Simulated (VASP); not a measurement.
Write the native input for VASP 6.6.1 that does the following.

- Task: single point
- Functional: PBEsol
- Potentials or basis: VASP PAW PBE potentials, release 64 (Ni)
- Cutoff: 520 eV
- k mesh: 18 × 18 × 18
- Occupations: fermi-dirac, width 0.1 eV
- Spin: no spin polarisation
- Dipole correction: no
- Further INCAR settings: ALGO = Normal; EDIFF = 1e-07; NBANDS = 11

The structure of Ni lies in POSCAR:

```
Ni
1.0
   -1.3937746392      1.3937746392      1.3937746392
    1.3937746392     -1.3937746392      1.3937746392
    1.3937746392      1.3937746392     -1.3937746392
Ni
1
Direct
    0.0000000000      0.0000000000      0.0000000000
```

This cell differs from its parent crystal: volume scaled by 1.04.

The input as run:

INCAR

```
SYSTEM = Ni
  ALGO = Normal
  EDIFF = 1E-7
  ENCUT = 520
  GGA = PS
  ISIF = 2
  ISMEAR = -1
  LASPH = .True.
  LCHARG = .False.
  LREAL = .False.
  LWAVE = .False.
  NBANDS = 11
  NELM = 60
  PREC = Accurate
  SIGMA = 0.1
```

KPOINTS

```
k-points
0
Gamma
  18 18 18
  0 0 0
```

Potentials or basis: VASP PAW PBE potentials, release 64 (Ni).

Launch:

```sh
$ cat potpaw_PBE.64/Ni/POTCAR > POTCAR
$ mpirun -np 1 vasp_std > vasp.out
```

Results of the run:

```json
{
 "Pressure": "-8.0 GPa",
 "Band gap on the k mesh": "zero (band 5 reaches 9.44 eV, above the bottom of band 6 at 8.44 eV)"
}
```

Caveat: the PAW data sets were made with another functional, which shifts forces and pressure a little; the run has no spin polarisation.

Run time: 8 s on 1 thread of Intel(R) Xeon(R) 6975P-C (Granite Rapids), with other jobs on the host, peak memory 0.13 GiB.
